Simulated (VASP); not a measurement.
# MoSeS (v_r1.b) in VASP: single point with PBEsol+D3(BJ)

Aim: the single point of MoSeS (v_r1.b) with PBEsol+D3(BJ).

Program: VASP 6.6.1. These are calculated values, not measurements. Logs are shortened: lines on timing, memory, paths and dates and some standing lists are left out, and cuts for length are marked.

## Step 1: The cell of the first run

The cell holds a slab with vacuum, 3 atoms: a = 3.225 Å, b = 3.225 Å, c = 24.520 Å, α = 90.00°, β = 90.00°, γ = 120.00°.

## Step 2: Single point, PBEsol+D3(BJ)

Contents of INCAR:

```
PREC     = Accurate       # precision mode
ENCUT    = 400            # plane-wave cutoff, eV
EDIFF    = 1E-6           # SCF threshold, eV
ISMEAR   = 0              # smearing method
SIGMA    = 0.04           # smearing width, eV
LREAL    = False          # projectors in reciprocal space
LASPH    = True           # aspherical terms in the spheres
NELM     = 120            # most SCF steps
ALGO     = Normal         # electronic algorithm
ISIF     = 2              # what is computed and relaxed
LWAVE    = False          # write WAVECAR
LCHARG   = True           # write CHGCAR
LDIPOL   = True         
IDIPOL   = 3            
DIPOL    = 0.5 0.5 0.617
GGA      = PS             # functional
IVDW     = 12             # dispersion correction
LELF     = True           # ELF
LVHAR    = True         
LVACPOTAV= True         
NBANDS   = 20             # bands
GGA_COMPAT= False        
NELMDL   = -8
```

Contents of KPOINTS:

```
Automatic mesh
0
Gamma
  12 12 1
```

Contents of POSCAR:

```
MoSeS
1.0
    3.2248399540      0.0000000000      0.0000000000
   -1.6124199770      2.7927933233      0.0000000000
    0.0000000000      0.0000000000     24.5200000000
S Mo Se
1 1 1
Direct
    0.3333333333      0.6666666667      0.5527070318
    0.0000000000      0.0000000000      0.6140233416
    0.3333333333      0.6666666667      0.6828284872
```

Potentials or basis: VASP PAW PBE potentials, release 64 (S, Mo_sv, Se).

Run with:

```console
cat potpaw_PBE.64/S/POTCAR potpaw_PBE.64/Mo_sv/POTCAR potpaw_PBE.64/Se/POTCAR > POTCAR
mpirun -np 1 vasp_std > vasp.out
```

OUTCAR:

```text
PREC = Accurate
   ENCUT = 400
   EDIFF = 1E-6
   ISMEAR = 0
   LREAL = False
   LASPH = True
   NELM = 120
   ISIF = 2
   GGA = PS
   IVDW = 12
   NELMDL = -8
 IVDW          = 12

 ion  position               nearest neighbor table
   1  0.333  0.667  0.553-   2 2.39   2 2.39   2 2.39
   2  0.000  0.000  0.614-   1 2.39   1 2.39   1 2.39   3 2.51   3 2.51   3 2.51
   3  0.333  0.667  0.683-   2 2.51   2 2.51   2 2.51

  LATTYP: Found a hexagonal cell.
 ALAT       =     3.2248399540
 C/A-ratio  =     7.6034781105

  Lattice vectors:

 A1 = (   3.2248399540,   0.0000000000,   0.0000000000)
 A2 = (  -1.6124199770,   2.7927933233,   0.0000000000)
 A3 = (   0.0000000000,   0.0000000000,  24.5200000000)

Analysis of symmetry for initial positions (statically):
=====================================================================
 Subroutine PRICEL returns:
 Original cell was already a primitive cell.

 Routine SETGRP: Setting up the symmetry group for a
 hexagonal supercell.

 Subroutine GETGRP returns: Found  6 space group operations
 (whereof  6 operations were pure point group operations)
 out of a pool of 24 trial point group operations.

The static configuration has the point symmetry C_3v.

Analysis of symmetry for dynamics (positions and initial velocities):
=====================================================================
 Subroutine PRICEL returns:
 Original cell was already a primitive cell.

 Routine SETGRP: Setting up the symmetry group for a
 hexagonal supercell.

 Subroutine GETGRP returns: Found  6 space group operations
 (whereof  6 operations were pure point group operations)
 out of a pool of 24 trial point group operations.

The dynamic configuration has the point symmetry C_3v.

 Subroutine INISYM returns: Found  6 space group operations
 (whereof  6 operations are pure point group operations),
 and found     1 'primitive' translations

----------------------------------------------------------------------------------------

                                     Primitive cell

  volume of cell :     220.8348

  direct lattice vectors                    reciprocal lattice vectors
     3.224839954  0.000000000  0.000000000     0.310092908  0.179032224  0.000000000
    -1.612419977  2.792793323  0.000000000     0.000000000  0.358064448  0.000000000
     0.000000000  0.000000000 24.520000000     0.000000000  0.000000000  0.040783034

  length of vectors
     3.224839954  3.224839954 24.520000000     0.358064448  0.358064448  0.040783034

  position of ions in fractional coordinates (direct lattice)
     0.333333333  0.666666667  0.552707032
     0.000000000  0.000000000  0.614023342
     0.333333333  0.666666667  0.682828487

  ion indices of the primitive-cell ions
   primitive index   ion index
                 1           1
                 2           2
                 3           3

----------------------------------------------------------------------------------------

 KPOINTS: Automatic mesh

Automatic generation of k-mesh.
 Grid dimensions read from file:
 generate k-points for:   12   12    1

 Generating k-lattice:

  Cartesian coordinates                     Fractional coordinates (reciprocal lattice)
     0.025841076  0.014919352  0.000000000     0.083333333  0.000000000  0.000000000
     0.000000000  0.029838704  0.000000000     0.000000000  0.083333333  0.000000000
     0.000000000  0.000000000  0.040783034     0.000000000  0.000000000  1.000000000

  Length of vectors
     0.029838704  0.029838704  0.040783034

  Shift w.r.t. Gamma in fractional coordinates (k-lattice)
     0.000000000  0.000000000  0.000000000

 Subroutine IBZKPT returns following result:
 ===========================================

 Found     19 irreducible k-points:

 Following reciprocal coordinates:
            Coordinates               Weight
  0.000000  0.000000  0.000000      1.000000
  0.083333 -0.000000  0.000000      6.000000
  0.166667 -0.000000  0.000000      6.000000
  0.250000  0.000000  0.000000      6.000000
  0.333333 -0.000000  0.000000      6.000000
  0.416667 -0.000000  0.000000      6.000000
[... 11 lines left out ...]
  0.333333  0.250000  0.000000     12.000000
  0.333333  0.333333  0.000000      2.000000
   k-points           NKPTS =     19   k-points in BZ     NKDIM =     19   number of bands    NBANDS=     20
   number of dos      NEDOS =    301   number of ions     NIONS =      3
   total plane-waves  NPLWV =  92160
   dimension x,y,z NGX =    24 NGY =   24 NGZ =  160
   dimension x,y,z NGXF=    48 NGYF=   48 NGZF=  320
   ions per type =               1   1   1
   NGX,Y,Z   is equivalent  to a cutoff of  12.37, 12.37, 10.85 a.u.
   NGXF,Y,Z  is equivalent  to a cutoff of  24.74, 24.74, 21.70 a.u.
 SYSTEM =  unknown system
   PREC   = accura    normal or accurate (medium, high low for compatibility)
   ISTART =      0    job   : 0-new  1-cont  2-samecut
   ICHARG =      2    charge: 1-file 2-atom 10-const
   ISPIN  =      1    spin polarized calculation?
   LNONCOLLINEAR =      F non collinear calculations
   LSORBIT =      F    spin-orbit coupling
   LASPH  =      T    aspherical Exc in radial PAW
   ENCUT  =  400.0 eV  29.40 Ry    5.42 a.u.   5.26  5.26 39.99*2*pi/ulx,y,z
   NELM   =    120;   NELMIN=  2; NELMDL= -8     # of ELM steps
   EDIFF  = 0.1E-05   stopping-criterion for ELM
   LREAL  =      F    real-space projection
   EDIFFG = 0.1E-04   stopping-criterion for IOM
   NSW    =      0    number of steps for IOM
   IBRION =     -1    ionic relax: 0-MD 1-quasi-New 2-CG
   NFREE  =      0    steps in history (QN), initial steepest desc. (CG)
   ISIF   =      2    stress and relaxation
   ISYM   =      2    0-nonsym 1-usesym 2-fastsym
   POTIM  = 0.5000    time-step for ionic-motion
   TEBEG  =    0.0;   TEEND  =   0.0 temperature during run
   PSTRESS=    0.0 pullay stress
   NELECT =      26.0000    total number of electrons
   NUPDOWN=      -1.0000    fix difference up-down
   EMIN   =  10.00;   EMAX   =-10.00  energy-range for DOS
   EFERMI =   0.00;   METHOD = LEGACY
   ISMEAR =     0;   SIGMA  =   0.04  broadening in eV -4-tet -1-fermi 0-gaus
   EFERMI_NEDOS =   21; number of points for ismear=-14 and -15
   IALGO  =     38    algorithm
   IMIX   =      4    mixing-type and parameters
     AMIX     =   0.40;   BMIX     =  1.00
     AMIX_MAG =   1.60;   BMIX_MAG =  1.00
  volume/ion in A,a.u.               =      73.61       496.76
  Fermi-wavevector in a.u.,A,eV,Ry     =   0.802374  1.516267  8.759484  0.643804
  Thomas-Fermi vector in A             =   1.910039
   LORBIT       =      0    0 simple, 1 ext, 2 COOP (PROOUT), +10 PAW based schemes
   GGA     = PS    functional components
   LHFCALC =     F    Hartree Fock is set to
   AEXX    =    0.0000 exact exchange contribution
   IVDW    =    12    specifies the selected vdW correction
   LEPSILON=     F    determine dielectric tensor
   LRPA    =     F    only Hartree local field effects (RPA)
 non-spin polarized calculation
 Gauss-broadening in eV      SIGMA  =   0.04
  energy-cutoff  :      400.00
  volume of cell :      220.83
 maximum number of plane-waves:      4032
 NGX is ok and might be reduce to    24
   NGX = 11   NGY = 11   NGZ = 79

 dipolmoment           0.000000      0.000000      0.000018 electrons x Angstroem

 number of electron      26.0000000 magnetization

 dipolmoment           0.000000      0.000000     -0.035193 electrons x Angstroem

 Free energy of the ion-electron system (eV)
  ---------------------------------------------------
  ext. energy  EPLUGINS =         0.00000000
  ---------------------------------------------------
  free energy    TOTEN  =       -22.47491625 eV

  energy without entropy =      -22.47491625  energy(sigma->0) =      -22.47491625

 E-fermi :  -2.2047     XC(G=0):  -3.2155

 val. band max:       -2.5646111603   @ k =   0.0000   0.0000   0.0000
 cond. band min:      -1.0106215200   @ k =   0.3333   0.3333   0.0000
 fundamental gap:      1.5539896403
 Fermi energy:        -2.2046703920

 k-point     1 :       0.0000    0.0000    0.0000
  band No.  band energies     occupation
      1     -63.2776      2.00000
      2     -37.4840      2.00000
      3     -37.2694      2.00000
      4     -37.2694      2.00000
      5     -16.9285      2.00000
      6     -15.5389      2.00000
[... 12 lines left out ...]
     19       3.0547      0.00000
     20       3.1072      0.00000

 k-point     2 :       0.0833   -0.0000    0.0000
  band No.  band energies     occupation
      1     -63.2754      2.00000
      2     -37.4794      2.00000
      3     -37.2927      2.00000
      4     -37.2747      2.00000
      5     -16.8266      2.00000
      6     -15.4906      2.00000
[... 12 lines left out ...]
     19       3.2414      0.00000
     20       3.2534      0.00000

 k-point     3 :       0.1667   -0.0000    0.0000
  band No.  band energies     occupation
      1     -63.2695      2.00000
      2     -37.4667      2.00000
      3     -37.3550      2.00000
      4     -37.2891      2.00000
      5     -16.5354      2.00000
      6     -15.3535      2.00000
[... 12 lines left out ...]
     19       3.6356      0.00000
     20       3.6707      0.00000

 k-point     4 :       0.2500    0.0000    0.0000
  band No.  band energies     occupation
      1     -63.2614      2.00000
      2     -37.4494      2.00000
      3     -37.4388      2.00000
      4     -37.3085      2.00000
      5     -16.1001      2.00000
      6     -15.1519      2.00000
[... 12 lines left out ...]
     19       4.2230      0.00000
     20       4.3023      0.00000

 k-point     5 :       0.3333   -0.0000    0.0000
  band No.  band energies     occupation
      1     -63.2533      2.00000
      2     -37.5220      2.00000
      3     -37.4319      2.00000
      4     -37.3279      2.00000
      5     -15.6051      2.00000
      6     -14.9293      2.00000
[... 12 lines left out ...]
     19       4.8252      0.00000
     20       5.0270      0.00000

 k-point     6 :       0.4167   -0.0000    0.0000
  band No.  band energies     occupation
      1     -63.2474      2.00000
      2     -37.5820      2.00000
      3     -37.4191      2.00000
      4     -37.3419      2.00000
      5     -15.1885      2.00000
      6     -14.7470      2.00000
[... 12 lines left out ...]
     19       4.9141      0.00000
     20       5.1121      0.00000

 k-point     7 :       0.5000    0.0000    0.0000
  band No.  band energies     occupation
      1     -63.2452      2.00000
      2     -37.6039      2.00000
      3     -37.4144      2.00000
      4     -37.3471      2.00000
      5     -15.0214      2.00000
      6     -14.6735      2.00000
[... 12 lines left out ...]
     19       5.1104      0.00000
     20       5.3666      0.00000
[... 162 lines left out ...]
 k-point    15 :       0.3333    0.1667    0.0000
  band No.  band energies     occupation
      1     -63.2452      2.00000
      2     -37.5622      2.00000
      3     -37.4145      2.00000
      4     -37.3900      2.00000
      5     -15.0447      2.00000
      6     -14.6644      2.00000
[... 12 lines left out ...]
     19       5.5408      0.00000
     20       6.0835      0.00000

 k-point    16 :       0.4167    0.1667    0.0000
  band No.  band energies     occupation
      1     -63.2433      2.00000
      2     -37.5768      2.00000
      3     -37.4104      2.00000
      4     -37.3991      2.00000
      5     -14.8990      2.00000
      6     -14.5954      2.00000
[... 12 lines left out ...]
     19       6.0591      0.00000
     20       6.4982      0.00000

 k-point    17 :       0.2500    0.2500    0.0000
  band No.  band energies     occupation
      1     -63.2452      2.00000
      2     -37.5425      2.00000
      3     -37.4145      2.00000
      4     -37.4102      2.00000
      5     -15.0524      2.00000
      6     -14.6613      2.00000
[... 12 lines left out ...]
     19       5.4965      0.00000
     20       5.8844      0.00000

 k-point    18 :       0.3333    0.2500    0.0000
  band No.  band energies     occupation
      1     -63.2422      2.00000
      2     -37.5468      2.00000
      3     -37.4433      2.00000
      4     -37.4080      2.00000
      5     -14.8279      2.00000
      6     -14.5483      2.00000
[... 12 lines left out ...]
     19       5.3287      0.00000
     20       6.4754      0.00000

 k-point    19 :       0.3333    0.3333    0.0000
  band No.  band energies     occupation
      1     -63.2411      2.00000
      2     -37.5227      2.00000
      3     -37.4815      2.00000
      4     -37.4057      2.00000
      5     -14.7476      2.00000
      6     -14.5022      2.00000
[... 12 lines left out ...]
     19       4.6162      0.00000
     20       6.8573      0.00000

------------------------ aborting loop because EDIFF is reached ----------------------------------------

 Edisp (eV)   -0.78835

 E8    (eV) :    -0.5279

  FORCE on cell =-STRESS in cart. coord.  units (eV):
  Direction    XX          YY          ZZ          XY          YZ          ZX
  --------------------------------------------------------------------------------------
  -------------------------------------------------------------------------------------
  Total      -1.27868    -1.27868     0.25006    -0.00000     0.00000     0.00000
  in kB      -9.27694    -9.27694     1.81418    -0.00000     0.00000     0.00000
  external pressure =       -5.58 kB  Pullay stress =        0.00 kB

 VOLUME and BASIS-vectors are now :
 -----------------------------------------------------------------------------
  energy-cutoff  :      400.00
  volume of cell :      220.83
      direct lattice vectors                 reciprocal lattice vectors
     3.224839954  0.000000000  0.000000000     0.310092908  0.179032224  0.000000000
    -1.612419977  2.792793323  0.000000000     0.000000000  0.358064448  0.000000000
     0.000000000  0.000000000 24.520000000     0.000000000  0.000000000  0.040783034

 POSITION                                       TOTAL-FORCE (eV/Angst)
 -----------------------------------------------------------------------------------
     -0.00000      1.86186     13.55238         0.000000      0.000000     -0.187270
      0.00000      0.00000     15.05585        -0.000000     -0.000000      0.137161
     -0.00000      1.86186     16.74295        -0.000000      0.000000      0.050109
 -----------------------------------------------------------------------------------
    total drift:                                0.000000      0.000000      0.000242

  FREE ENERGIE OF THE ION-ELECTRON SYSTEM (eV)
  ---------------------------------------------------
  free  energy   TOTEN  =       -23.2632684962 eV

  energy  without entropy=      -23.2632684962  energy(sigma->0) =      -23.26326850

 vacuum level on the upper side and lower side of the slab         2.741         3.449
```

Wall time 1.8 min (1 thread of Intel Xeon 6975P-C, shared host); peak memory 0.3 GiB.

What came out:

| Property | Result |
| --- | --- |
| Free energy | -23.2633 eV |
| Largest force | 0.187 eV/Å |
| Band gap on the k mesh | 1.55 eV, indirect (least direct gap 1.62 eV) |
| Dispersion energy per atom | -0.263 eV |

Forces on the atoms (eV/Å):
```
S    0.000  0.000 -0.187
Mo   0.000  0.000  0.137
Se   0.000  0.000  0.050
```

Levels at points of the mesh, in eV from the valence-band top:
```tsv
k point	band 10	band 11	band 12	band 13	band 14	band 15	band 16	band 17
(0.00, 0.00, 0.00)	-1.94	-1.27	-1.27	0.00	2.88	2.88	3.25	3.25
(0.50, 0.00, 0.00)	-3.10	-1.89	-0.78	-0.67	2.12	2.55	3.75	4.33
```

Caveat: the PAW data sets were made with another functional, which shifts forces and pressure a little.
